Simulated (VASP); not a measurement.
# Ir in VASP: further runs

The runs below take Ir through electric field gradients, with PBEsol.

Program: VASP 6.6.1. These are calculated values, not measurements. Logs are shortened: lines on timing, memory, paths and dates and some standing lists are left out, and cuts for length are marked.

## 1. The cell of the first run

Symmetry: I4/mmm, No. 139, tetragonal system. Conventional cell: a = 2.688 Å, b = 2.688 Å, c = 3.839 Å, α = 90.00°, β = 90.00°, γ = 90.00°. Ir (site symmetry 4/mmm) has 12 Ir at 2.69 to 2.70 Å within 3.5 Å.

## 2. Electric field gradients, PBEsol (equal xx and yy strain of -1 %)

INCAR reads:

```
PREC     = Accurate       # precision mode
ENCUT    = 400            # plane-wave cutoff, eV
EDIFF    = 1E-8           # SCF threshold, eV
ISMEAR   = -1             # smearing method
SIGMA    = 0.05           # smearing width, eV
LREAL    = False          # projectors in reciprocal space
LASPH    = True           # aspherical terms in the spheres
NELM     = 120            # most SCF steps
ALGO     = Normal         # electronic algorithm
ISIF     = 2              # what is computed and relaxed
LWAVE    = False          # write WAVECAR
LCHARG   = False          # write CHGCAR
GGA      = PS             # functional
LEFG     = True         
NBANDS   = 10             # bands
GGA_COMPAT= False
```

KPOINTS reads:

```
regular mesh
0
Gamma
  18 18 18
```

POSCAR reads:

```
Ir
1.0
    0.0000000000      1.9005030000      1.9197000000
    1.9005030000      0.0000000000      1.9197000000
    1.9005030000      1.9005030000      0.0000000000
Ir
1
Direct
    0.0000000000      0.0000000000      0.0000000000
```

Potentials or basis: VASP PAW PBE potentials, release 64 (Ir).

Started as:

```bash
$ cat potpaw_PBE.64/Ir/POTCAR > POTCAR
$ mpirun -np 1 vasp_std > vasp.out
```

OUTCAR:

```text
PREC = Accurate
   ENCUT = 400
   EDIFF = 1E-8
   ISMEAR = -1
   LREAL = False
   LASPH = True
   NELM = 120
   ISIF = 2
   GGA = PS

 ion  position               nearest neighbor table
   1  0.000  0.000  0.000-

  LATTYP: Found a body centered tetragonal cell.
 ALAT       =     2.6877171179
 C/A-ratio  =     1.4284985479

  Lattice vectors:

 A1 = (  -1.9005030000,   0.0000000000,   1.9197000000)
 A2 = (   1.9005030000,   0.0000000000,   1.9197000000)
 A3 = (   0.0000000000,   1.9005030000,  -1.9197000000)

Analysis of symmetry for initial positions (statically):
=====================================================================
 Subroutine PRICEL returns:
 Original cell was already a primitive cell.

 Routine SETGRP: Setting up the symmetry group for a
 body centered tetragonal supercell.

 Subroutine GETGRP returns: Found 16 space group operations
 (whereof 16 operations were pure point group operations)
 out of a pool of 16 trial point group operations.

The static configuration has the point symmetry D_4h.

Analysis of symmetry for dynamics (positions and initial velocities):
=====================================================================
 Subroutine PRICEL returns:
 Original cell was already a primitive cell.

 Routine SETGRP: Setting up the symmetry group for a
 body centered tetragonal supercell.

 Subroutine GETGRP returns: Found 16 space group operations
 (whereof 16 operations were pure point group operations)
 out of a pool of 16 trial point group operations.

The dynamic configuration has the point symmetry D_4h.

 Subroutine INISYM returns: Found 16 space group operations
 (whereof 16 operations are pure point group operations),
 and found     1 'primitive' translations

----------------------------------------------------------------------------------------

                                     Primitive cell

  volume of cell :      13.8676

  direct lattice vectors                    reciprocal lattice vectors
     0.000000000  1.900503000  1.919700000    -0.263088246  0.263088246  0.260457363
     1.900503000  0.000000000  1.919700000     0.263088246 -0.263088246  0.260457363
     1.900503000  1.900503000  0.000000000     0.263088246  0.263088246 -0.260457363

  length of vectors
     2.701325553  2.701325553  2.687717118     0.454168348  0.454168348  0.454168348

  position of ions in fractional coordinates (direct lattice)
     0.000000000  0.000000000  0.000000000

  ion indices of the primitive-cell ions
   primitive index   ion index
                 1           1

----------------------------------------------------------------------------------------

 KPOINTS: regular mesh

Automatic generation of k-mesh.
 Grid dimensions read from file:
 generate k-points for:   18   18   18

 Generating k-lattice:

  Cartesian coordinates                     Fractional coordinates (reciprocal lattice)
    -0.014616014  0.014616014  0.014469854     0.055555556  0.000000000  0.000000000
     0.014616014 -0.014616014  0.014469854     0.000000000  0.055555556  0.000000000
     0.014616014  0.014616014 -0.014469854     0.000000000  0.000000000  0.055555556

  Length of vectors
     0.025231575  0.025231575  0.025231575

  Shift w.r.t. Gamma in fractional coordinates (k-lattice)
     0.000000000  0.000000000  0.000000000

 Subroutine IBZKPT returns following result:
 ===========================================

 Found    480 irreducible k-points:

 Following reciprocal coordinates:
            Coordinates               Weight
  0.000000  0.000000  0.000000      1.000000
  0.055556  0.000000  0.000000      8.000000
  0.111111  0.000000  0.000000      8.000000
  0.166667  0.000000  0.000000      8.000000
  0.222222  0.000000  0.000000      8.000000
  0.277778  0.000000  0.000000      8.000000
[... 16 lines left out ...]
 -0.277778  0.055556  0.000000      8.000000
 -0.222222  0.055556  0.000000      8.000000
 [... further k-points ...]
   k-points           NKPTS =    480   k-points in BZ     NKDIM =    480   number of bands    NBANDS=     10
   number of dos      NEDOS =    301   number of ions     NIONS =      1
   total plane-waves  NPLWV =   5832
   dimension x,y,z NGX =    18 NGY =   18 NGZ =   18
   dimension x,y,z NGXF=    36 NGYF=   36 NGZF=   36
   ions per type =               1
   NGX,Y,Z   is equivalent  to a cutoff of  11.08, 11.08, 11.13 a.u.
   NGXF,Y,Z  is equivalent  to a cutoff of  22.16, 22.16, 22.27 a.u.
 SYSTEM =  unknown system
   PREC   = accura    normal or accurate (medium, high low for compatibility)
   ISTART =      0    job   : 0-new  1-cont  2-samecut
   ICHARG =      2    charge: 1-file 2-atom 10-const
   ISPIN  =      1    spin polarized calculation?
   LNONCOLLINEAR =      F non collinear calculations
   LSORBIT =      F    spin-orbit coupling
   LASPH  =      T    aspherical Exc in radial PAW
   ENCUT  =  400.0 eV  29.40 Ry    5.42 a.u.   4.41  4.41  4.38*2*pi/ulx,y,z
   NELM   =    120;   NELMIN=  2; NELMDL= -5     # of ELM steps
   EDIFF  = 0.1E-07   stopping-criterion for ELM
   LREAL  =      F    real-space projection
   EDIFFG = 0.1E-06   stopping-criterion for IOM
   NSW    =      0    number of steps for IOM
   IBRION =     -1    ionic relax: 0-MD 1-quasi-New 2-CG
   NFREE  =      0    steps in history (QN), initial steepest desc. (CG)
   ISIF   =      2    stress and relaxation
   ISYM   =      2    0-nonsym 1-usesym 2-fastsym
   POTIM  = 0.5000    time-step for ionic-motion
   TEBEG  =    0.0;   TEEND  =   0.0 temperature during run
   PSTRESS=    0.0 pullay stress
   NELECT =       9.0000    total number of electrons
   NUPDOWN=      -1.0000    fix difference up-down
   EMIN   =  10.00;   EMAX   =-10.00  energy-range for DOS
   EFERMI =   0.00;   METHOD = LEGACY
   ISMEAR =    -1;   SIGMA  =   0.05  broadening in eV -4-tet -1-fermi 0-gaus
   EFERMI_NEDOS =   21; number of points for ismear=-14 and -15
   IALGO  =     38    algorithm
   IMIX   =      4    mixing-type and parameters
     AMIX     =   0.40;   BMIX     =  1.00
     AMIX_MAG =   1.60;   BMIX_MAG =  1.00
  volume/ion in A,a.u.               =      13.87        93.58
  Fermi-wavevector in a.u.,A,eV,Ry     =   1.417388  2.678475 27.333963  2.008990
  Thomas-Fermi vector in A             =   2.538624
   LORBIT       =      0    0 simple, 1 ext, 2 COOP (PROOUT), +10 PAW based schemes
   GGA     = PS    functional components
   LHFCALC =     F    Hartree Fock is set to
   AEXX    =    0.0000 exact exchange contribution
   IVDW    =     0    specifies the selected vdW correction
   LEPSILON=     F    determine dielectric tensor
   LRPA    =     F    only Hartree local field effects (RPA)
 non-spin polarized calculation
  energy-cutoff  :      400.00
  volume of cell :       13.87
 maximum number of plane-waves:       265
 NGX is ok and might be reduce to    18

 number of electron       9.0000000 magnetization

 Free energy of the ion-electron system (eV)
  ---------------------------------------------------
  ext. energy  EPLUGINS =         0.00000000
  ---------------------------------------------------
  free energy    TOTEN  =        -9.81961781 eV

  energy without entropy =       -9.81168791  energy(sigma->0) =       -9.81565286

 E-fermi :  10.6334     XC(G=0): -14.2191

 val. band max:       10.6316100830   @ k =  -0.3333   0.3333   0.0000
 cond. band min:      10.6414438611   @ k =  -0.2222   0.1111   0.0556
 fundamental gap:      0.0098337781
 Fermi energy:        10.6333556876

 k-point     1 :       0.0000    0.0000    0.0000
  band No.  band energies     occupation
      1      -0.8113      2.00000
      2       6.4838      2.00000
      3       6.6195      2.00000
      4       6.6195      2.00000
      5       9.2844      2.00000
      6       9.4677      2.00000
      7      24.8755      0.00000
      8      30.3487      0.00000
      9      30.6790      0.00000
     10      30.6790      0.00000

 k-point     2 :       0.0556    0.0000    0.0000
  band No.  band energies     occupation
      1      -0.6706      2.00000
      2       6.4671      2.00000
      3       6.6210      2.00000
      4       6.6815      2.00000
      5       9.2458      2.00000
      6       9.4240      2.00000
      7      25.1224      0.00000
      8      29.7932      0.00000
      9      30.7084      0.00000
     10      30.9139      0.00000
[... 274 lines left out ...]
 k-point    24 :      -0.2222    0.0556    0.0000
  band No.  band energies     occupation
      1       1.4502      2.00000
      2       5.8834      2.00000
      3       6.9858      2.00000
      4       7.2033      2.00000
      5       9.0995      2.00000
      6       9.9315      2.00000
      7      24.7828      0.00000
      8      27.6598      0.00000
      9      32.7205      0.00000
     10      34.1854      0.00000

 [... further k-points ...]

------------------------ aborting loop because EDIFF is reached ----------------------------------------

  FORCE on cell =-STRESS in cart. coord.  units (eV):
  Direction    XX          YY          ZZ          XY          YZ          ZX
  --------------------------------------------------------------------------------------
  -------------------------------------------------------------------------------------
  Total        0.6756403      0.6756403      0.3100747      0.0000000      0.0000000     -0.0000000
  in kB       78.0594835     78.0594835     35.8241983      0.0000000      0.0000000     -0.0000000
  external PRESSURE =      63.9810551 kB  Pullay stress =       0.0000000 kB

 VOLUME and BASIS-vectors are now :
 -----------------------------------------------------------------------------
  energy-cutoff  :      400.00
  volume of cell :       13.87
      direct lattice vectors                 reciprocal lattice vectors
     0.000000000  1.900503000  1.919700000    -0.263088246  0.263088246  0.260457363
     1.900503000  0.000000000  1.919700000     0.263088246 -0.263088246  0.260457363
     1.900503000  1.900503000  0.000000000     0.263088246  0.263088246 -0.260457363

 POSITION                                       TOTAL-FORCE (eV/Angst)
 -----------------------------------------------------------------------------------
      0.00000      0.00000      0.00000        -0.000000      0.000000      0.000000
 -----------------------------------------------------------------------------------
    total drift:                                0.000000     -0.000000     -0.000000

  FREE ENERGIE OF THE ION-ELECTRON SYSTEM (eV)
  ---------------------------------------------------
  free  energy   TOTEN  =        -9.8196178096 eV

  energy  without entropy=       -9.8116879088  energy(sigma->0) =       -9.81565286

 Electric field gradients (V/A^2)
---------------------------------------------------------------------
 ion       V_xx      V_yy      V_zz      V_xy      V_xz      V_yz
---------------------------------------------------------------------
   1      -4.107    -4.107     8.215     0.000     0.000     0.000
---------------------------------------------------------------------

 Electric field gradients after diagonalization (V/A^2)
 (convention: |V_zz| > |V_xx| > |V_yy|)
----------------------------------------------------------------------
 ion       V_xx      V_yy      V_zz     asymmetry (V_yy - V_xx)/ V_zz
----------------------------------------------------------------------
   1      -4.108    -4.107     8.215       0.000
----------------------------------------------------------------------

           NMR quadrupolar parameters

 Cq : quadrupolar parameter    Cq=e*Q*V_zz/h
 eta: asymmetry parameters     (V_yy - V_xx)/ V_zz
 Q  : nuclear electric quadrupole moment in mb (millibarn)
----------------------------------------------------------------------
 ion       Cq(MHz)       eta       Q (mb)
----------------------------------------------------------------------
   1       0.020       0.000       1.000
----------------------------------------------------------------------
```

It took 42 s on 1 thread of Intel Xeon 8481C, shared host; peak memory 0.16 GiB.

What came out:

| Quantity | Value |
| --- | --- |
| Free energy | -9.8196 eV |
| Pressure | 6.4 GPa |
| Band gap on the k mesh | zero (an odd number of electrons rules out a gap without spin polarisation) |
| Largest electric field gradient by atom | Ir +8.2 V/Å² |

Stress tensor (GPa, compression positive):
```
7.81 0.00 0.00
0.00 7.81 0.00
0.00 0.00 3.58
```

Electric field gradients, principal values (V/Å²):
```tsv
atom	least	middle	greatest (by size)
1 Ir	-4.107	-4.108	8.215
```

Caveat: the cell differs from its parent crystal (equal xx and yy strain of -1 %); the cell stands under pressure; without QUAD_EFG the Cq values of the log hold for a quadrupole moment of 1 mb, not for the nuclei; the PAW data sets were made with another functional, which shifts forces and pressure a little; spin-orbit coupling is left out, which moves the levels of the heavy elements.

## 3. Electric field gradients, PBEsol (equal xy, yz and zx shear strains of +1 %)

INCAR reads:

```
PREC = Accurate
ENCUT = 400
EDIFF = 1E-8
ISMEAR = -1
SIGMA = 0.05
LREAL = False
LASPH = True
NELM = 120
ALGO = Normal
ISIF = 2
LWAVE = False
LCHARG = False
GGA = PS
LEFG = True
NBANDS = 10
GGA_COMPAT = False
```

KPOINTS reads:

```
Automatic mesh
0
Gamma
  18 18 18
```

POSCAR reads:

```
Ir
1.0
    0.0191970000      1.9292985000      1.9292985000
    1.9292985000      0.0191970000      1.9292985000
    1.9292985000      1.9292985000      0.0191970000
Ir
1
Direct
    0.0000000000      0.0000000000      0.0000000000
```

Potentials or basis: VASP PAW PBE potentials, release 64 (Ir).

Started as:

```bash
$ cat potpaw_PBE.64/Ir/POTCAR > POTCAR
$ mpirun -np 1 vasp_std > vasp.out
```

OUTCAR:

```text
PREC = Accurate
   ENCUT = 400
   EDIFF = 1E-8
   ISMEAR = -1
   LREAL = False
   LASPH = True
   NELM = 120
   ISIF = 2
   GGA = PS

 ion  position               nearest neighbor table
   1  0.000  0.000  0.000-

  LATTYP: Found a trigonal (rhomboedric) cell.
 ALAT       =     2.7285076377
 COS(alpha) =     0.5099250056

  Lattice vectors:

 A1 = (   0.0191970000,   1.9292985000,   1.9292985000)
 A2 = (   1.9292985000,   0.0191970000,   1.9292985000)
 A3 = (   1.9292985000,   1.9292985000,   0.0191970000)

Analysis of symmetry for initial positions (statically):
=====================================================================
 Subroutine PRICEL returns:
 Original cell was already a primitive cell.

 Routine SETGRP: Setting up the symmetry group for a
 trigonal (rhombohedral) supercell.
[... 494 lines left out ...]
  external PRESSURE =     -15.3470114 kB  Pullay stress =       0.0000000 kB

 VOLUME and BASIS-vectors are now :
 -----------------------------------------------------------------------------
  energy-cutoff  :      400.00
  volume of cell :       14.15
      direct lattice vectors                 reciprocal lattice vectors
     0.019197000  1.929298500  1.929298500    -0.263062066  0.260470322  0.260470322
     1.929298500  0.019197000  1.929298500     0.260470322 -0.263062066  0.260470322
     1.929298500  1.929298500  0.019197000     0.260470322  0.260470322 -0.263062066

 POSITION                                       TOTAL-FORCE (eV/Angst)
 -----------------------------------------------------------------------------------
      0.00000      0.00000      0.00000         0.000000     -0.000000      0.000000
 -----------------------------------------------------------------------------------
    total drift:                               -0.000000     -0.000000     -0.000000

  FREE ENERGIE OF THE ION-ELECTRON SYSTEM (eV)
  ---------------------------------------------------
  free  energy   TOTEN  =        -9.8212527109 eV

  energy  without entropy=       -9.8131825719  energy(sigma->0) =       -9.81721764

 Electric field gradients (V/A^2)
---------------------------------------------------------------------
 ion       V_xx      V_yy      V_zz      V_xy      V_xz      V_yz
---------------------------------------------------------------------
   1      -0.000    -0.000    -0.000    12.037    12.037    12.037
---------------------------------------------------------------------

 Electric field gradients after diagonalization (V/A^2)
 (convention: |V_zz| > |V_xx| > |V_yy|)
----------------------------------------------------------------------
 ion       V_xx      V_yy      V_zz     asymmetry (V_yy - V_xx)/ V_zz
----------------------------------------------------------------------
   1     -12.037   -12.037    24.073       0.000
----------------------------------------------------------------------

           NMR quadrupolar parameters

 Cq : quadrupolar parameter    Cq=e*Q*V_zz/h
 eta: asymmetry parameters     (V_yy - V_xx)/ V_zz
 Q  : nuclear electric quadrupole moment in mb (millibarn)
----------------------------------------------------------------------
 ion       Cq(MHz)       eta       Q (mb)
----------------------------------------------------------------------
   1       0.058       0.000       1.000
----------------------------------------------------------------------
```

OSZICAR:

```text
N       E                     dE             d eps       ncg     rms          rms(c)
DAV:   1     0.366188889534E+02    0.36619E+02   -0.37372E+03 12336   0.654E+02
DAV:   2    -0.976525431884E+01   -0.46384E+02   -0.43365E+02 12024   0.173E+02
DAV:   3    -0.104486567031E+02   -0.68340E+00   -0.68210E+00 13538   0.253E+01
DAV:   4    -0.104545530883E+02   -0.58964E-02   -0.58955E-02 13002   0.223E+00
DAV:   5    -0.104546691750E+02   -0.11609E-03   -0.11609E-03 13262   0.297E-01    0.157E+01
DAV:   6    -0.992270611832E+01    0.53196E+00   -0.94742E-01 12940   0.116E+01    0.620E+00
DAV:   7    -0.982835966192E+01    0.94346E-01   -0.27862E-01 13686   0.575E+00    0.148E+00
DAV:   8    -0.982556570561E+01    0.27940E-02   -0.20710E-03 12304   0.458E-01    0.113E+00
DAV:   9    -0.982125879962E+01    0.43069E-02   -0.21866E-03 12758   0.657E-01    0.340E-02
DAV:  10    -0.982125085039E+01    0.79492E-05   -0.13733E-05 16614   0.382E-02    0.153E-02
DAV:  11    -0.982125271109E+01   -0.18607E-05   -0.10081E-06 12696   0.616E-03    0.111E-03
DAV:  12    -0.982125271086E+01    0.23431E-09   -0.18604E-08 14532   0.125E-03
   1 F= -.98212527E+01 E0= -.98172176E+01  d E =-.807014E-02
```

It took 42 s on 1 thread of Intel Xeon 8481C, shared host; peak memory 0.17 GiB.

Results:

* Free energy: -9.8213 eV
* Pressure: -1.5 GPa
* Band gap on the k mesh: zero (an odd number of electrons rules out a gap without spin polarisation)
* Largest electric field gradient by atom: Ir +24.1 V/Å²

Electric field gradients, principal values (V/Å²):
```
atom    least   middle  greatest (by size)
1 Ir  -12.037  -12.037              24.073
```

Caveat: the cell differs from its parent crystal (equal xy, yz and zx shear strains of +1 %); without QUAD_EFG the Cq values of the log hold for a quadrupole moment of 1 mb, not for the nuclei; the PAW data sets were made with another functional, which shifts forces and pressure a little; spin-orbit coupling is left out, which moves the levels of the heavy elements.
